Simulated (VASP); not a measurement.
Runs of VASP 6.6.1 on Cu. The structure is that of space group Fm-3m (No. 225), or close to it. The cells are those of the table. 

| cell | gap on the mesh (eV) | pressure (GPa) |
| --- | --- | --- |
| a = 2.530 Å, angles 60.0°, 1 atom | none | (a) |
| a = 2.582 Å, angles 60.0°, 1 atom | none | -1.8 |
| a = 2.606 Å, angles 60.0°, 1 atom | none | -5.2 |
| a = 2.504 Å, angles 60.0°, 1 atom | none | 13.0 |

Alike in all rows: task single point; level PBE; potentials or basis VASP PAW PBE potentials, release 64 (Cu); no spin polarisation; k mesh 19 × 19 × 19; cutoff (eV) 600; smearing fermi-dirac 0.08 eV.

Task: Fill in the values left out.

Result: (a) 7.2.

Caveats: the cell stands under pressure (at least some runs); the cell stands under tension (at least some runs).

A gap of «none» marks levels without a gap at the run's occupations.

Time and hardware: 4 timed runs behind this (PBE single point) took 22 to 24 s of wall time each, on one MPI rank of Intel Xeon Platinum 8259CL (Skylake/Cascade Lake). Launch command: `mpirun -np 1 vasp_std > vasp.out`. The hosts were shared, so the times are rough.
